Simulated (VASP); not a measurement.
## P: single point with PBE

P:

```
P
1.0
    -2.04312    2.04312    1.08134
     2.04312   -2.04312    1.08134
     2.04312    2.04312   -1.08134
P
2
Direct
  0.62500 0.87500 0.75000
  0.37500 0.12500 0.25000
```

- Program: VASP 6.6.1
- Task: single point
- Functional: PBE
- Potentials or basis: VASP PAW PBE potentials, release 64 (P)
- Cutoff: 520 eV
- k mesh: 19 × 19 × 19
- Occupations: fermi-dirac, width 0.08 eV
- Spin: no spin polarisation
- Dipole correction: no
- Further INCAR settings: ALGO = Normal; EDIFF = 1e-06; NBANDS = 12

```yaml
Pressure: 118.2 GPa
Band_gap_on_the_k_mesh: zero (bands 5 and 6 overlap by 8.09 eV)
```

Stress tensor (GPa, compression positive):
```
118.26   0.00   0.00
  0.00 118.26   0.00
  0.00   0.00 118.06
```

Levels at points of the mesh, in eV from the Fermi level:
```
           k point  band 2  band 3  band 4  band 5  band 6  band 7  band 8  band 9
(0.00, 0.00, 0.00)   -7.55   -7.55   -6.03   -2.41    6.29    8.66    8.66    9.44
```

Run time: 87 s on 1 thread of Oxide Virtual Turin-like Processor, on a shared host, peak memory 0.17 GiB.

Caveat: the cell stands under pressure.
